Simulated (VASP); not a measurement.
# AlP: single point with LDA

AlP:

```
Al P
1.0
     0.00000    2.66150    2.66150
     2.66150    0.00000    2.66150
     2.66150    2.66150    0.00000
Al P
1 1
Direct
  0.00000 0.00000 0.00000
  0.75000 0.75000 0.75000
```

This cell differs from its parent crystal: volume 18.853 Å^3 an atom, c/a of the conventional cell 1.0000.

```
Program             : VASP 6.6.1
Task                : single point
Functional          : LDA
Potentials or basis : VASP PAW LDA potentials, release 64 (Al, P)
Cutoff              : 500 eV
k mesh              : 10 × 10 × 10
Occupations         : gaussian, width 0.05 eV
Spin                : no spin polarisation
```

- Pressure: 6.4 GPa
- Band gap on the k mesh: 1.29 eV, indirect (least direct gap 3.57 eV)

Levels at points of the mesh, in eV from the valence-band top:
```csv
k point,band 1,band 2,band 3,band 4,band 5,band 6,band 7,band 8
"(0.00, 0.00, 0.00)",-11.96,0.00,0.00,0.00,3.78,4.58,4.58,4.58
"(0.50, 0.00, 0.00)",-10.07,-5.93,-0.81,-0.81,2.96,4.75,4.75,8.27
"(0.50, 0.50, 0.00)",-9.31,-5.62,-2.28,-2.28,1.29,2.30,11.54,11.54
```

It took 9.9 s on 1 thread of Intel(R) Xeon(R) 6975P-C (Granite Rapids), with other jobs on the host, peak memory 0.14 GiB.

 A k mesh can miss the band edges.
